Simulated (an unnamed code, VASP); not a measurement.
## AlGaAs2 in VASP and in the unnamed code

Contents of INCAR:

```
PREC = Accurate
ENCUT = 500
EDIFF = 1E-6
ISMEAR = 0
SIGMA = 0.02
LREAL = F
LASPH = T
NELM = 120
ALGO = Normal
ISIF = 2
LWAVE = F
LCHARG = F
GGA = PS
NBANDS = 66
GGA_COMPAT = F
```

Contents of KPOINTS:

```
Automatic mesh
0
Gamma
  2 2 2
```

The input POSCAR:

```
AlGaAs2
1.0
   -5.6673867480      5.6673867480      0.0000000000
   -5.6673291517      0.0000575964      5.6685235339
   -0.0000575964      5.6673291517      5.6685235339
Al Ga As
4 4 8
Direct
    0.0002341418     -0.0002341418     -0.0002341418
    0.5002341418     -0.0002341418     -0.0002341418
   -0.0000027483      0.5007194917     -0.0007139951
    0.4999972517     -0.0007139951      0.5007194917
    0.0000070770     -0.0000692561      0.5000551021
    0.5000070770      0.5000551021     -0.0000692561
   -0.0001586644      0.5001586644      0.5001586644
    0.4998413356      0.5001586644      0.5001586644
    0.8748983554      0.8751159072      0.3748883590
    0.3750973784      0.8751159072      0.3748883590
    0.8750165256      0.3752334841      0.3747334647
    0.8749079345      0.8751664755      0.8750176556
    0.3750165256      0.3747334647      0.3752334841
    0.3749079345      0.8750176556      0.8751664755
    0.8750973784      0.3748883590      0.8751159072
    0.3748983554      0.3748883590      0.8751159072
```

Input for the unnamed code:

```yaml
crystal:
  lattice:
    - [-5.667386748, 5.667386748, 0.0]
    - [-5.6673291517, 5.75964e-05, 5.6685235339]
    - [-5.75964e-05, 5.6673291517, 5.6685235339]
  atoms:
    - { symbol: Al, position: [0.0002341418, -0.0002341418, -0.0002341418] }
    - { symbol: Al, position: [0.5002341418, -0.0002341418, -0.0002341418] }
    - { symbol: Al, position: [-2.7483e-06, 0.5007194917, -0.0007139951] }
    - { symbol: Ga, position: [7.077e-06, -6.92561e-05, 0.5000551021] }
    - { symbol: Ga, position: [0.500007077, 0.5000551021, -6.92561e-05] }
    - { symbol: Al, position: [0.4999972517, -0.0007139951, 0.5007194917] }
    - { symbol: Ga, position: [-0.0001586644, 0.5001586644, 0.5001586644] }
    - { symbol: Ga, position: [0.4998413356, 0.5001586644, 0.5001586644] }
    - { symbol: As, position: [0.8748983554, 0.8751159072, 0.374888359] }
    - { symbol: As, position: [0.3750973784, 0.8751159072, 0.374888359] }
    - { symbol: As, position: [0.8750165256, 0.3752334841, 0.3747334647] }
    - { symbol: As, position: [0.8749079345, 0.8751664755, 0.8750176556] }
    - { symbol: As, position: [0.3750165256, 0.3747334647, 0.3752334841] }
    - { symbol: As, position: [0.3749079345, 0.8750176556, 0.8751664755] }
    - { symbol: As, position: [0.8750973784, 0.374888359, 0.8751159072] }
    - { symbol: As, position: [0.3748983554, 0.374888359, 0.8751159072] }
basis:
  ecutwfc: 420
kpoints:
  mp_grid: { grid: [2, 2, 2] }
  band_path: { path: [[0.0, 0.0, 0.0], [0.05, 0.0, 0.0]], npoints: 1 }
hamiltonian:
  xc: pbesol
scf:
  occupations: { method: gaussian, width: 0.02 }
  n_extra_bands: 11
output:
  forces: true
  stress: true
  eigenvalues: true
```

Alike in both runs: task single point; functional PBEsol; k mesh 2 × 2 × 2; occupations gaussian, width 0.02 eV; no spin polarisation.

|  | VASP | unnamed code |
| --- | --- | --- |
| version | VASP 6.6.1 | unnamed code |
| potentials or method | VASP PAW PBE potentials, release 64 (Al, Ga_d, As) | scalar-relativistic, plane waves, PAW |
| plane-wave cutoff (eV) | 500 | 420 |
| valence electrons in the cell | 104 | 184 |

The unnamed code gave:

* gap on the k mesh at the Fermi level (eV): 0.88
* least direct gap on the mesh (eV): 0.88
* pressure (GPa): 0.3
* rms of the force components (eV/Å): 0.010

Question: Which values does VASP return?

Answer: gap on the k mesh at the Fermi level (eV): 0.89; least direct gap on the mesh (eV): 0.89; pressure (GPa): 0.5; rms of the force components (eV/Å): 0.007.

VASP's potentials were made for PBE, not for PBEsol. VASP's potentials hold 104 valence electrons a cell and the unnamed code's 184, so a difference there can come from the potentials and not from the codes.

The k mesh is coarse, so the values compare programs but aren't converged.

How long it took:

- unnamed code: 2.9 s of wall time on 4 threads of an Intel Xeon 6975P-C (Granite Rapids), started by `dft run input.yaml --threads 4 --pin off --max-ram 10240MiB --backend cpu --events-out ev --progress --plain --runs-dir out`.

Each run was timed once on a shared host, so it is rough. A time includes anything else that the run computed. The unnamed code was a development build. These times show the scale of the cost.
